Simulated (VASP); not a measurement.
# SiO2 (P1) in VASP: single point with LDA

Aim: the single point of SiO2 with LDA.

All numbers are computed with VASP 6.6.1; they aren't measurements. Logs are shortened: lines on timing, memory, paths and dates and some standing lists are left out, and cuts for length are marked.

### Step 1. The cell of the first run

The typed cell holds 9 atoms: a = 4.865 Å, b = 4.865 Å, c = 5.364 Å, α = 90.00°, β = 90.00°, γ = 120.00°.

### Step 2. Single point, LDA (atoms displaced along a vibrational mode)

INCAR reads:

```
SYSTEM = SiO2
PREC = Accurate
ENCUT = 600
EDIFF = 1E-6
ISMEAR = 0
SIGMA = 0.05
LREAL = .False.
LASPH = .True.
NELM = 120
ALGO = Normal
ISIF = 2
LWAVE = .False.
LCHARG = .False.
NBANDS = 34
GGA_COMPAT = .False.
```

KPOINTS reads:

```
Automatic mesh
0
Gamma
  6 6 4
  0 0 0
```

POSCAR reads:

```
SiO2
1.0
    4.8649246827      0.0000000000      0.0000000000
   -2.4324623414      4.2131483627      0.0000000000
    0.0000000000      0.0000000000      5.3638530568
Si O
3 6
Direct
    0.4666747415     -0.0000404055      0.3334174628
   -0.0056794661      0.4605613035      0.6548412995
    0.5338030350      0.5394420955      0.0117412377
    0.4130919476      0.2698196169      0.2212123989
    0.7178005431      0.1324374841      0.5512775392
    0.8722114399      0.5948204335      0.8919725505
    0.2773025509      0.4051689788      0.7746710751
    0.1433048506      0.7301455449      0.4455068050
    0.5854198294      0.8676729038      0.1153596314
```

Potentials or basis: VASP PAW LDA potentials, release 64 (Si, O).

Launch:

```sh
$ cat potpaw_LDA.64/Si/POTCAR potpaw_LDA.64/O/POTCAR > POTCAR
$ mpirun -np 1 vasp_std > vasp.out
```

OUTCAR:

```text
SYSTEM = SiO2
   PREC = Accurate
   ENCUT = 600
   EDIFF = 1E-6
   ISMEAR = 0
   LREAL = .False.
   LASPH = .True.
   NELM = 120
   ISIF = 2

 ion  position               nearest neighbor table
   1  0.467  1.000  0.333-   5 1.58   9 1.58   8 1.58   4 1.58   2 2.97   3 2.97   2 3.02   3 3.02

   2  0.994  0.461  0.655-   5 1.59   8 1.60   7 1.66   6 1.67   1 2.97   1 3.02   3 3.11   3 3.11

   3  0.534  0.539  0.012-   9 1.59   4 1.60   6 1.66   7 1.67   1 2.97   1 3.02   2 3.11   2 3.11

   4  0.413  0.270  0.221-   1 1.58   3 1.60
   5  0.718  0.132  0.551-   1 1.58   2 1.59
   6  0.872  0.595  0.892-   3 1.66   2 1.67
   7  0.277  0.405  0.775-   2 1.66   3 1.67
   8  0.143  0.730  0.446-   1 1.58   2 1.60
   9  0.585  0.868  0.115-   1 1.58   3 1.59

  LATTYP: Found a hexagonal cell.
 ALAT       =     4.8649246827
 C/A-ratio  =     1.1025562381

  Lattice vectors:

 A1 = (   4.8649246827,   0.0000000000,   0.0000000000)
 A2 = (  -2.4324623414,   4.2131483627,   0.0000000000)
 A3 = (   0.0000000000,   0.0000000000,   5.3638530568)

Analysis of symmetry for initial positions (statically):
=====================================================================
 Subroutine PRICEL returns:
 Original cell was already a primitive cell.

 Routine SETGRP: Setting up the symmetry group for a
 hexagonal supercell.

 Subroutine GETGRP returns: Found  1 space group operations
 (whereof  1 operations were pure point group operations)
 out of a pool of 24 trial point group operations.

The static configuration has the point symmetry C_1 .

Analysis of symmetry for dynamics (positions and initial velocities):
=====================================================================
 Subroutine PRICEL returns:
 Original cell was already a primitive cell.

 Routine SETGRP: Setting up the symmetry group for a
 hexagonal supercell.

 Subroutine GETGRP returns: Found  1 space group operations
 (whereof  1 operations were pure point group operations)
 out of a pool of 24 trial point group operations.

The dynamic configuration has the point symmetry C_1 .

 Subroutine INISYM returns: Found  1 space group operations
 (whereof  1 operations are pure point group operations),
 and found     1 'primitive' translations

[... 107 lines left out ...]
   NELM   =    120;   NELMIN=  2; NELMDL= -5     # of ELM steps
   EDIFF  = 0.1E-05   stopping-criterion for ELM
   LREAL  =      F    real-space projection
   EDIFFG = 0.1E-04   stopping-criterion for IOM
   NSW    =      0    number of steps for IOM
   IBRION =     -1    ionic relax: 0-MD 1-quasi-New 2-CG
   NFREE  =      0    steps in history (QN), initial steepest desc. (CG)
   ISIF   =      2    stress and relaxation
   ISYM   =      2    0-nonsym 1-usesym 2-fastsym
   POTIM  = 0.5000    time-step for ionic-motion
   TEBEG  =    0.0;   TEEND  =   0.0 temperature during run
   PSTRESS=    0.0 pullay stress
   NELECT =      48.0000    total number of electrons
   NUPDOWN=      -1.0000    fix difference up-down
   EMIN   =  10.00;   EMAX   =-10.00  energy-range for DOS
   EFERMI =   0.00;   METHOD = LEGACY
   ISMEAR =     0;   SIGMA  =   0.05  broadening in eV -4-tet -1-fermi 0-gaus
   EFERMI_NEDOS =   21; number of points for ismear=-14 and -15
   IALGO  =     38    algorithm
   IMIX   =      4    mixing-type and parameters
     AMIX     =   0.40;   BMIX     =  1.00
     AMIX_MAG =   1.60;   BMIX_MAG =  1.00
  volume/ion in A,a.u.               =      12.22        82.44
  Fermi-wavevector in a.u.,A,eV,Ry     =   1.241944  2.346934 20.985963  1.542425
  Thomas-Fermi vector in A             =   2.376320
   LORBIT       =      0    0 simple, 1 ext, 2 COOP (PROOUT), +10 PAW based schemes
   GGA     = CA    functional components
   LHFCALC =     F    Hartree Fock is set to
   AEXX    =    0.0000 exact exchange contribution
   IVDW    =     0    specifies the selected vdW correction
   LEPSILON=     F    determine dielectric tensor
   LRPA    =     F    only Hartree local field effects (RPA)
 non-spin polarized calculation
 Gauss-broadening in eV      SIGMA  =   0.05
  energy-cutoff  :      600.00
  volume of cell :      109.94
 maximum number of plane-waves:      3684
   NGX = 19   NGY = 19   NGZ = 21

 number of electron      48.0000006 magnetization

 Free energy of the ion-electron system (eV)
  ---------------------------------------------------
  ext. energy  EPLUGINS =         0.00000000
  ---------------------------------------------------
  free energy    TOTEN  =       -77.60055540 eV

  energy without entropy =      -77.60055540  energy(sigma->0) =      -77.60055540

 E-fermi :   1.5750     XC(G=0):  -9.9710

 val. band max:        1.3103798504   @ k =   0.0000  -0.3333   0.2500
 cond. band min:       6.8578381772   @ k =   0.0000   0.0000   0.0000
 fundamental gap:      5.5474583268
 Fermi energy:         1.5749600133

 k-point     1 :       0.0000    0.0000    0.0000
  band No.  band energies     occupation
      1     -18.2998      2.00000
      2     -16.8624      2.00000
      3     -16.1852      2.00000
      4     -16.1762      2.00000
      5     -16.0821      2.00000
      6     -15.1232      2.00000
[... 877 lines left out ...]
     33      13.1501      0.00000
     34      13.3691      0.00000

 [... further k-points ...]
[... 5 lines left out ...]
  --------------------------------------------------------------------------------------
  -------------------------------------------------------------------------------------
  Total       -1.7701124      3.5272592      0.4281500      0.0242333     -0.5495809      0.0050680
  in kB      -25.7959595     51.4029700      6.2394562      0.3531541     -8.0090774      0.0738564
  external PRESSURE =      10.6154889 kB  Pullay stress =       0.0000000 kB

 VOLUME and BASIS-vectors are now :
 -----------------------------------------------------------------------------
  energy-cutoff  :      600.00
  volume of cell :      109.94
      direct lattice vectors                 reciprocal lattice vectors
     4.864924683  0.000000000  0.000000000     0.205553028  0.118676096  0.000000000
    -2.432462341  4.213148363  0.000000000     0.000000000  0.237352192  0.000000000
     0.000000000  0.000000000  5.363853057     0.000000000  0.000000000  0.186433146

 POSITION                                       TOTAL-FORCE (eV/Angst)
 -----------------------------------------------------------------------------------
     -0.16203      4.21298      1.78840        -0.620044      0.008450     -0.025693
      3.71700      1.94041      3.51247         0.885475      0.836558      2.936967
      1.28474      2.27275      0.06298         0.875589     -0.836018     -2.912283
      1.35334      1.13679      1.18655        -0.807980      0.893555     -0.034942
      3.16990      0.55798      2.95697         0.716308      0.256185      0.652019
      2.79636      2.50607      4.78441        -0.479106     -0.606759     -0.506622
      0.36350      1.70704      4.15522        -0.469162      0.607519      0.508170
     -1.07888      3.07621      2.38963        -0.815753     -0.890434      0.027858
      0.73744      3.65563      0.61877         0.714673     -0.269054     -0.645475
 -----------------------------------------------------------------------------------
    total drift:                                0.000081     -0.000021      0.000007

  FREE ENERGIE OF THE ION-ELECTRON SYSTEM (eV)
  ---------------------------------------------------
  free  energy   TOTEN  =       -77.6005553951 eV

  energy  without entropy=      -77.6005553951  energy(sigma->0) =      -77.60055540
```

OSZICAR:

```text
N       E                     dE             d eps       ncg     rms          rms(c)
DAV:   1     0.282767859364E+03    0.28277E+03   -0.27326E+04  5168   0.147E+03
DAV:   2    -0.688893121839E+02   -0.35166E+03   -0.34018E+03  6658   0.315E+02
DAV:   3    -0.873108764871E+02   -0.18422E+02   -0.18345E+02  6568   0.754E+01
DAV:   4    -0.875085833654E+02   -0.19771E+00   -0.19752E+00  6504   0.876E+00
DAV:   5    -0.875113704651E+02   -0.27871E-02   -0.27859E-02  6600   0.103E+00    0.261E+01
DAV:   6    -0.778548262653E+02    0.96565E+01   -0.34749E+01  6082   0.315E+01    0.133E+01
DAV:   7    -0.777022143981E+02    0.15261E+00   -0.10695E+00  6384   0.506E+00    0.457E+00
DAV:   8    -0.776154222550E+02    0.86792E-01   -0.57461E-02  6416   0.170E+00    0.178E+00
DAV:   9    -0.776002999087E+02    0.15122E-01   -0.19778E-02  6608   0.103E+00    0.282E-01
DAV:  10    -0.776004819465E+02   -0.18204E-03   -0.13367E-03  6250   0.225E-01    0.139E-01
DAV:  11    -0.776005554239E+02   -0.73477E-04   -0.21045E-04  6480   0.921E-02    0.346E-02
DAV:  12    -0.776005544165E+02    0.10074E-05   -0.37274E-05  6552   0.496E-02    0.169E-02
DAV:  13    -0.776005557375E+02   -0.13209E-05   -0.19185E-05  6232   0.257E-02    0.746E-03
DAV:  14    -0.776005553951E+02    0.34231E-06   -0.14074E-06  3856   0.866E-03
   1 F= -.77600555E+02 E0= -.77600555E+02  d E =-.295135E-15
```

Wall time 7.7 min (1 thread of Oxide Virtual Turin-like, shared host); peak memory 0.34 GiB.

Results:

| Quantity | Value |
| --- | --- |
| Free energy | -77.6006 eV |
| Pressure | 1.1 GPa |
| Largest force | 3.180 eV/Å |
| Band gap on the k mesh | 5.55 eV (least direct gap 5.75 eV) |

Forces on the atoms (eV/Å):
```
Si  -0.620  0.008 -0.026
Si   0.885  0.837  2.937
Si   0.876 -0.836 -2.912
O   -0.808  0.894 -0.035
O    0.716  0.256  0.652
O   -0.479 -0.607 -0.507
O   -0.469  0.608  0.508
O   -0.816 -0.890  0.028
O    0.715 -0.269 -0.645
```

Stress tensor (GPa, compression positive):
```
-2.58  0.04  0.01
 0.04  5.14 -0.80
 0.01 -0.80  0.62
```

Caveat: the cell differs from its parent crystal (atoms displaced along a vibrational mode); the stress differs along the axes, from -3 to 5 GPa; forces of over 1 eV/Å act on the atoms, so gaps and moduli don't describe the material at rest. A k mesh can miss the band edges.
